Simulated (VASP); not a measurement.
# CsCl in VASP: further runs, part 2 of 3

VASP 6.6.1. Earlier steps stand in the parts before.

### 3 Electric field gradients, PBEsol (equal xy, yz and zx shear strains of +1 %)

INCAR

```
PREC = Accurate
ENCUT = 400
EDIFF = 1E-8
ISMEAR = -1
SIGMA = 0.03
LREAL = False
LASPH = True
NELM = 120
ALGO = Normal
ISIF = 2
LWAVE = False
LCHARG = False
GGA = PS
LEFG = True
NBANDS = 15
GGA_COMPAT = False
```

KPOINTS

```
Automatic mesh
0
Gamma
  6 6 6
```

POSCAR

```
CsCl
1.0
    4.1230000000      0.0206150000      0.0206150000
    0.0206150000      4.1230000000      0.0206150000
    0.0206150000      0.0206150000      4.1230000000
Cs Cl
1 1
Direct
    0.0000000000      0.0000000000      0.0000000000
    0.5000000000      0.5000000000      0.5000000000
```

Potentials or basis: VASP PAW PBE potentials, release 64 (Cs_sv, Cl).

The run is started by

```bash
> cat potpaw_PBE.64/Cs_sv/POTCAR potpaw_PBE.64/Cl/POTCAR > POTCAR
> mpirun -np 1 vasp_std > vasp.out
```

OUTCAR:

```text
PREC = Accurate
   ENCUT = 400
   EDIFF = 1E-8
   ISMEAR = -1
   LREAL = False
   LASPH = True
   NELM = 120
   ISIF = 2
   GGA = PS

 ion  position               nearest neighbor table
   1  0.000  0.000  0.000-
   2  0.500  0.500  0.500-

  LATTYP: Found a trigonal (rhomboedric) cell.
 ALAT       =     4.1231030737
 COS(alpha) =     0.0100244988

  Lattice vectors:

 A1 = (   4.1230000000,   0.0206150000,   0.0206150000)
 A2 = (   0.0206150000,   4.1230000000,   0.0206150000)
 A3 = (   0.0206150000,   0.0206150000,   4.1230000000)

Analysis of symmetry for initial positions (statically):
=====================================================================
 Subroutine PRICEL returns:
 Original cell was already a primitive cell.

 Routine SETGRP: Setting up the symmetry group for a
 trigonal (rhombohedral) supercell.

 Subroutine GETGRP returns: Found 12 space group operations
 (whereof 12 operations were pure point group operations)
 out of a pool of 12 trial point group operations.

The static configuration has the point symmetry D_3d.

Analysis of symmetry for dynamics (positions and initial velocities):
=====================================================================
 Subroutine PRICEL returns:
 Original cell was already a primitive cell.

 Routine SETGRP: Setting up the symmetry group for a
 trigonal (rhombohedral) supercell.

 Subroutine GETGRP returns: Found 12 space group operations
 (whereof 12 operations were pure point group operations)
 out of a pool of 12 trial point group operations.

The dynamic configuration has the point symmetry D_3d.

 Subroutine INISYM returns: Found 12 space group operations
[... 572 lines left out ...]
      6      -1.0813      2.00000
      7      -1.0360      2.00000
      8      -0.6513      2.00000
      9       6.2914      0.00000
     10       6.3669      0.00000
     11       7.7034      0.00000
     12       7.7801      0.00000
     13       9.0977      0.00000
     14      10.4701      0.00000
     15      12.1490      0.00000

 [... further k-points ...]

------------------------ aborting loop because EDIFF is reached ----------------------------------------

  FORCE on cell =-STRESS in cart. coord.  units (eV):
  Direction    XX          YY          ZZ          XY          YZ          ZX
  --------------------------------------------------------------------------------------
  -------------------------------------------------------------------------------------
  Total       -0.2709069     -0.2709069     -0.2709069     -0.0271734     -0.0271734     -0.0271734
  in kB       -6.1933137     -6.1933137     -6.1933137     -0.6212230     -0.6212230     -0.6212230
  external PRESSURE =      -6.1933137 kB  Pullay stress =       0.0000000 kB

 VOLUME and BASIS-vectors are now :
 -----------------------------------------------------------------------------
  energy-cutoff  :      400.00
  volume of cell :       70.08
      direct lattice vectors                 reciprocal lattice vectors
     4.123000000  0.020615000  0.020615000     0.242553906 -0.001206736 -0.001206736
     0.020615000  4.123000000  0.020615000    -0.001206736  0.242553906 -0.001206736
     0.020615000  0.020615000  4.123000000    -0.001206736 -0.001206736  0.242553906

 POSITION                                       TOTAL-FORCE (eV/Angst)
 -----------------------------------------------------------------------------------
      0.00000      0.00000      0.00000         0.000000      0.000000      0.000000
      2.08212      2.08212      2.08211        -0.000000     -0.000000      0.000000
 -----------------------------------------------------------------------------------
    total drift:                                0.000000      0.000000      0.000000

  FREE ENERGIE OF THE ION-ELECTRON SYSTEM (eV)
  ---------------------------------------------------
  free  energy   TOTEN  =        -6.8412854367 eV

  energy  without entropy=       -6.8412854367  energy(sigma->0) =       -6.84128544

 Electric field gradients (V/A^2)
---------------------------------------------------------------------
 ion       V_xx      V_yy      V_zz      V_xy      V_xz      V_yz
---------------------------------------------------------------------
   1      -0.000    -0.000     0.000     3.817     3.817     3.817
   2       0.000    -0.000    -0.000     0.422     0.422     0.422
---------------------------------------------------------------------

 Electric field gradients after diagonalization (V/A^2)
 (convention: |V_zz| > |V_xx| > |V_yy|)
----------------------------------------------------------------------
 ion       V_xx      V_yy      V_zz     asymmetry (V_yy - V_xx)/ V_zz
----------------------------------------------------------------------
   1      -3.817    -3.817     7.633       0.000
   2      -0.422    -0.422     0.845       0.000
----------------------------------------------------------------------

           NMR quadrupolar parameters

 Cq : quadrupolar parameter    Cq=e*Q*V_zz/h
 eta: asymmetry parameters     (V_yy - V_xx)/ V_zz
 Q  : nuclear electric quadrupole moment in mb (millibarn)
----------------------------------------------------------------------
 ion       Cq(MHz)       eta       Q (mb)
----------------------------------------------------------------------
   1       0.018       0.000       1.000
   2       0.002       0.000       1.000
----------------------------------------------------------------------
```

OSZICAR:

```text
N       E                     dE             d eps       ncg     rms          rms(c)
DAV:   1     0.758190218039E+02    0.75819E+02   -0.58418E+03   960   0.755E+02
DAV:   2    -0.187138411966E+01   -0.77690E+02   -0.71989E+02  1412   0.144E+02
DAV:   3    -0.715930714557E+01   -0.52879E+01   -0.52753E+01  1170   0.418E+01
DAV:   4    -0.720174230070E+01   -0.42435E-01   -0.42430E-01  1233   0.461E+00
DAV:   5    -0.720224567000E+01   -0.50337E-03   -0.50336E-03  1261   0.503E-01    0.210E+00
DAV:   6    -0.688370065455E+01    0.31855E+00   -0.34506E-01  1205   0.340E+00    0.141E+00
DAV:   7    -0.684276916589E+01    0.40931E-01   -0.11452E-01  1219   0.184E+00    0.917E-01
DAV:   8    -0.684137417811E+01    0.13950E-02   -0.15378E-02  1170   0.755E-01    0.174E-01
DAV:   9    -0.684117083697E+01    0.20334E-03   -0.20848E-03  1240   0.251E-01    0.853E-02
DAV:  10    -0.684127828314E+01   -0.10745E-03   -0.25377E-04  1100   0.109E-01    0.121E-02
DAV:  11    -0.684128610871E+01   -0.78256E-05   -0.23317E-05  1205   0.296E-02    0.118E-02
DAV:  12    -0.684128557236E+01    0.53636E-06   -0.80095E-06  1191   0.161E-02    0.398E-03
DAV:  13    -0.684128546093E+01    0.11142E-06   -0.32900E-07  1170   0.339E-03    0.208E-03
DAV:  14    -0.684128544543E+01    0.15497E-07   -0.13637E-07  1261   0.201E-03    0.141E-04
DAV:  15    -0.684128543505E+01    0.10382E-07   -0.28736E-09   634   0.357E-04    0.127E-04
DAV:  16    -0.684128543669E+01   -0.16388E-08   -0.16025E-10   690   0.100E-04
   1 F= -.68412854E+01 E0= -.68412854E+01  d E =-.650703E-11
```

Run time: 26 s. Hardware: 1 thread of Intel Xeon 8259CL, shared host; peak memory 0.16 GiB.

Results:

```yaml
Free_energy: -6.8413 eV
Pressure: -0.6 GPa
Band_gap_on_the_k_mesh: 5.04 eV
Largest_electric_field_gradient_by_atom: Cs +7.6; Cl +0.8 V/Å²
```

Electric field gradients, principal values (V/Å²):
| atom | least | middle | greatest (by size) |
| --- | --- | --- | --- |
| 1 Cs | -3.817 | -3.817 | 7.633 |
| 2 Cl | -0.422 | -0.422 | 0.845 |

Caveat: the cell differs from its parent crystal (equal xy, yz and zx shear strains of +1 %); without QUAD_EFG the Cq values of the log hold for a quadrupole moment of 1 mb, not for the nuclei; the PAW data sets were made with another functional, which shifts forces and pressure a little; spin-orbit coupling is left out, which moves the levels of the heavy elements.

### 4 Electric field gradients, PBEsol (equal xy, yz and zx shear strains of +2 %)

INCAR

```
SYSTEM = CsCl
PREC = Accurate
ENCUT = 400
EDIFF = 1E-8
ISMEAR = -1
SIGMA = 0.03
LREAL = .FALSE.
LASPH = .TRUE.
NELM = 120
ALGO = Normal
ISIF = 2
LWAVE = .FALSE.
LCHARG = .FALSE.
GGA = PS
LEFG = .TRUE.
NBANDS = 15
GGA_COMPAT = .FALSE.
```

KPOINTS

```
Automatic mesh
0
G
  6 6 6
  0 0 0
```

POSCAR

```
CsCl
1.0
    4.1230000000      0.0412300000      0.0412300000
    0.0412300000      4.1230000000      0.0412300000
    0.0412300000      0.0412300000      4.1230000000
Cs Cl
1 1
Direct
    0.0000000000      0.0000000000      0.0000000000
    0.5000000000      0.5000000000      0.5000000000
```

Potentials or basis: VASP PAW PBE potentials, release 64 (Cs_sv, Cl).

The run is started by

```bash
> cat potpaw_PBE.64/Cs_sv/POTCAR potpaw_PBE.64/Cl/POTCAR > POTCAR
> mpirun -np 1 vasp_std > vasp.out
```

OUTCAR:

```text
SYSTEM = CsCl
   PREC = Accurate
   ENCUT = 400
   EDIFF = 1E-8
   ISMEAR = -1
   LREAL = .FALSE.
   LASPH = .TRUE.
   NELM = 120
   ISIF = 2
   GGA = PS

 ion  position               nearest neighbor table
   1  0.000  0.000  0.000-
   2  0.500  0.500  0.500-

  LATTYP: Found a trigonal (rhomboedric) cell.
 ALAT       =     4.1234122794
 COS(alpha) =     0.0200959808

  Lattice vectors:

 A1 = (   4.1230000000,   0.0412300000,   0.0412300000)
 A2 = (   0.0412300000,   4.1230000000,   0.0412300000)
 A3 = (   0.0412300000,   0.0412300000,   4.1230000000)

Analysis of symmetry for initial positions (statically):
=====================================================================
 Subroutine PRICEL returns:
 Original cell was already a primitive cell.

 Routine SETGRP: Setting up the symmetry group for a
 trigonal (rhombohedral) supercell.

 Subroutine GETGRP returns: Found 12 space group operations
 (whereof 12 operations were pure point group operations)
 out of a pool of 12 trial point group operations.

The static configuration has the point symmetry D_3d.

Analysis of symmetry for dynamics (positions and initial velocities):
=====================================================================
 Subroutine PRICEL returns:
 Original cell was already a primitive cell.

 Routine SETGRP: Setting up the symmetry group for a
 trigonal (rhombohedral) supercell.

 Subroutine GETGRP returns: Found 12 space group operations
 (whereof 12 operations were pure point group operations)
 out of a pool of 12 trial point group operations.

[... 573 lines left out ...]
      4      -6.7857      2.00000
      5      -6.2614      2.00000
      6      -1.0695      2.00000
      7      -1.0311      2.00000
      8      -0.6440      2.00000
      9       6.3001      0.00000
     10       6.3726      0.00000
     11       7.6571      0.00000
     12       7.7978      0.00000
     13       9.0958      0.00000
     14      10.4664      0.00000
     15      12.1566      0.00000

 [... further k-points ...]

------------------------ aborting loop because EDIFF is reached ----------------------------------------

  FORCE on cell =-STRESS in cart. coord.  units (eV):
  Direction    XX          YY          ZZ          XY          YZ          ZX
  --------------------------------------------------------------------------------------
  -------------------------------------------------------------------------------------
  Total       -0.2599821     -0.2599821     -0.2599821     -0.0499558     -0.0499558     -0.0499558
  in kB       -5.9448845     -5.9448845     -5.9448845     -1.1423147     -1.1423147     -1.1423147
  external PRESSURE =      -5.9448845 kB  Pullay stress =       0.0000000 kB

 VOLUME and BASIS-vectors are now :
 -----------------------------------------------------------------------------
  energy-cutoff  :      400.00
  volume of cell :       70.07
      direct lattice vectors                 reciprocal lattice vectors
     4.123000000  0.041230000  0.041230000     0.242589876 -0.002401880 -0.002401880
     0.041230000  4.123000000  0.041230000    -0.002401880  0.242589876 -0.002401880
     0.041230000  0.041230000  4.123000000    -0.002401880 -0.002401880  0.242589876

 POSITION                                       TOTAL-FORCE (eV/Angst)
 -----------------------------------------------------------------------------------
      0.00000      0.00000      0.00000        -0.000000     -0.000000      0.000000
      2.10273      2.10273      2.10273         0.000000      0.000000     -0.000000
 -----------------------------------------------------------------------------------
    total drift:                                0.000000      0.000000      0.000000

  FREE ENERGIE OF THE ION-ELECTRON SYSTEM (eV)
  ---------------------------------------------------
  free  energy   TOTEN  =        -6.8401825859 eV

  energy  without entropy=       -6.8401825859  energy(sigma->0) =       -6.84018259

 Electric field gradients (V/A^2)
---------------------------------------------------------------------
 ion       V_xx      V_yy      V_zz      V_xy      V_xz      V_yz
---------------------------------------------------------------------
   1      -0.000     0.000    -0.000     7.420     7.420     7.420
   2      -0.000    -0.000     0.000     0.773     0.773     0.773
---------------------------------------------------------------------

 Electric field gradients after diagonalization (V/A^2)
 (convention: |V_zz| > |V_xx| > |V_yy|)
----------------------------------------------------------------------
 ion       V_xx      V_yy      V_zz     asymmetry (V_yy - V_xx)/ V_zz
----------------------------------------------------------------------
   1      -7.420    -7.420    14.840       0.000
   2      -0.773    -0.773     1.546       0.000
----------------------------------------------------------------------

           NMR quadrupolar parameters

 Cq : quadrupolar parameter    Cq=e*Q*V_zz/h
 eta: asymmetry parameters     (V_yy - V_xx)/ V_zz
 Q  : nuclear electric quadrupole moment in mb (millibarn)
----------------------------------------------------------------------
 ion       Cq(MHz)       eta       Q (mb)
----------------------------------------------------------------------
   1       0.036       0.000       1.000
   2       0.004       0.000       1.000
----------------------------------------------------------------------
```

Wall time 31 s (1 thread of Intel Xeon 8259CL, shared host); peak memory 0.16 GiB.

Results:

```
Free energy                             : -6.8402 eV
Pressure                                : -0.6 GPa
Band gap on the k mesh                  : 5.04 eV
Largest electric field gradient by atom : Cs +14.8; Cl +1.5 V/Å²
```

Stress tensor (GPa, compression positive):
```
-0.59 -0.11 -0.11
-0.11 -0.59 -0.11
-0.11 -0.11 -0.59
```

Electric field gradients, principal values (V/Å²):
```csv
atom,least,middle,greatest (by size)
1 Cs,-7.420,-7.420,14.840
2 Cl,-0.773,-0.773,1.546
```

Caveat: the cell differs from its parent crystal (equal xy, yz and zx shear strains of +2 %); without QUAD_EFG the Cq values of the log hold for a quadrupole moment of 1 mb, not for the nuclei; the PAW data sets were made with another functional, which shifts forces and pressure a little; spin-orbit coupling is left out, which moves the levels of the heavy elements. A k mesh can miss the band edges.

(Continued in part 3 of 3.)
